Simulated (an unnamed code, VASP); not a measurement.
# Cu in VASP and in the unnamed code

INCAR

```
PREC     = Accurate       # precision mode
ENCUT    = 520            # plane-wave cutoff, eV
EDIFF    = 1E-6           # SCF threshold, eV
ISMEAR   = 0              # smearing method
SIGMA    = 0.15           # smearing width, eV
LREAL    = False          # projectors in reciprocal space
LASPH    = True           # aspherical terms in the spheres
NELM     = 80             # most SCF steps
ALGO     = Fast           # electronic algorithm
ISIF     = 2              # what is computed and relaxed
LWAVE    = False          # write WAVECAR
LCHARG   = False          # write CHGCAR
GGA      = CA             # functional
NBANDS   = 12             # bands
```

Contents of KPOINTS:

```
regular mesh
0
Gamma
  22 22 22
```

File POSCAR:

```
Cu
1.0
   -1.4452500000      1.4452500000      1.3243000000
    1.4452500000     -1.4452500000      1.3243000000
    1.4452500000      1.4452500000     -1.3243000000
Cu
1
Direct
    0.0000000000      0.0000000000      0.0000000000
```

Input for the unnamed code:

```yaml
crystal:
  lattice:
    - [-1.44525, 1.44525, 1.3243]
    - [1.44525, -1.44525, 1.3243]
    - [1.44525, 1.44525, -1.3243]
  atoms:
    - { symbol: Cu, position: [0.0, 0.0, 0.0] }
basis:
  ecutwfc: 520.0
kpoints:
  mp_grid: { grid: [22, 22, 22] }
hamiltonian:
  xc: lda
  pseudopotentials: { kind: paw, paw: { folder: soft_1 } }
scf:
  occupations: { method: gaussian, width: 0.15 }
output:
  forces: true
  stress: true
  eigenvalues: true
```

Alike in both runs: task single point; functional LDA; k mesh 22 × 22 × 22; occupations gaussian, width 0.15 eV; no spin polarisation.

|  | VASP | unnamed code |
| --- | --- | --- |
| version | VASP 6.6.1 | unnamed code |
| potentials or method | VASP PAW LDA potentials, release 64 (Cu), cutoff 520 eV | scalar-relativistic, plane waves, PAW |
| valence electrons in the cell | 11 | 19 |

The unnamed code gave:

| Quantity | Value |
| --- | --- |
| gap on the k mesh at the Fermi level (eV) | none |
| pressure (GPa) | -2.1 |
| traceless stress, the component that is largest in VASP (GPa) | 0.44 |

**Question.** What did VASP give for the same quantities?

**Answer.** gap on the k mesh at the Fermi level (eV): none; pressure (GPa): -0.8; traceless stress, the component that is largest in VASP (GPa): 0.48.

LDA's correlation is that of Perdew and Zunger in VASP and of Perdew and Wang (1992) in the unnamed code. A gap of «none» marks a metal or a gap that the smearing closes. VASP's potentials hold 11 valence electrons a cell and the unnamed code's 19, so a difference there can come from the potentials and not from the codes.

Time and hardware:

- unnamed code: 3.4 s of wall time on 1 thread of an AMD EPYC 9R45 (Zen 5), started by `dft run input.yaml --threads 1 --pin off --max-ram 2048MiB --backend cpu --events-out ev --progress --plain --runs-dir out`.

Each time is that of a single run on a shared host, so it is rough. A time includes anything else that the run computed. The unnamed code was a development build.
